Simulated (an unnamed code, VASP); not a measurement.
# One calculation of GaN, two programs

INCAR

```
PREC = Accurate ; ENCUT = 520
EDIFF = 1E-6 ; ISMEAR = 0
SIGMA = 0.04 ; LREAL = F
LASPH = T ; NELM = 120
ALGO = Normal ; ISIF = 2
LWAVE = F ; LCHARG = F
LDIPOL = T ; IDIPOL = 3
DIPOL = 0.5 0.5 0.648 ; GGA = PS
IVDW = 13 ; NBANDS = 16
GGA_COMPAT = F ; NELMDL = -8
```

Contents of KPOINTS:

```
Automatic mesh
0
Gamma
  12 12 1
```

Contents of POSCAR:

```
GaN
1.0
    3.1776284406      0.0000000000      0.0000000000
   -1.5888142203      2.7519069533      0.0000000000
    0.0000000000      0.0000000000     21.4000000000
Ga N
1 1
Direct
    0.3333333333      0.6666666667      0.6472620741
    0.0000000000      0.0000000000      0.6482966525
```

Input for the unnamed code:

```yaml
crystal:
  lattice:
    - [3.1776284406, 0.0, 0.0]
    - [-1.5888142203, 2.7519069533, 0.0]
    - [0.0, 0.0, 21.4]
  atoms:
    - { symbol: Ga, position: [0.3333333333, 0.6666666667, 0.6472620741] }
    - { symbol: "N", position: [0.0, 0.0, 0.6482966525] }
basis:
  ecutwfc: 420
kpoints:
  mp_grid: { grid: [12, 12, 1] }
hamiltonian:
  xc: pbesol
  dispersion: d4
  pseudopotentials: { kind: paw, paw: { folder: soft_1 } }
scf:
  occupations: { method: gaussian, width: 0.04 }
  n_extra_bands: 6
  max_iter: 160
output:
  forces: true
  eigenvalues: true
  write_density: true
  write_potential: true
  elf: true
  volumetric_format: npy
efield:
  axis: 3
  dipole_correction: true
```

Alike in both runs: task single point; functional PBEsol; dispersion D4; k mesh 12 × 12 × 1; occupations gaussian, width 0.04 eV; no spin polarisation.

```csv
,VASP,unnamed code
version,VASP 6.6.1,unnamed code
potentials or method,"VASP PAW PBE potentials, release 64 (Ga_d, N)","scalar-relativistic, plane waves, PAW"
plane-wave cutoff (eV),520,420
valence electrons in the cell,18,18
```

The unnamed code gave:

| Property | Result |
| --- | --- |
| gap on the k mesh at the Fermi level (eV) | 2.36 |
| least direct gap on the mesh (eV) | 2.59 |
| rms of the force components (eV/Å) | 0.047 |

Q: Which values does VASP return?

A: gap on the k mesh at the Fermi level (eV): 2.36; least direct gap on the mesh (eV): 2.60; rms of the force components (eV/Å): 0.049.

VASP's potentials were made for PBE, not for PBEsol, and the unnamed code warns of the same on its side. Atom by atom the forces differ by 0.002 eV/Å (rms over components). The unnamed code's warnings: xc potential rough in thin density.

Run times:

- unnamed code: 3.6 s of wall time on 2 threads of an Arm Neoverse V2, started by `dft run input.yaml --threads 2 --pin off --max-ram 5120MiB --backend cpu --events-out ev --progress --plain --runs-dir out`.

Each run was timed once on a shared host, so it is rough. A run may also have computed things that aren't shown. The unnamed code was a development build.
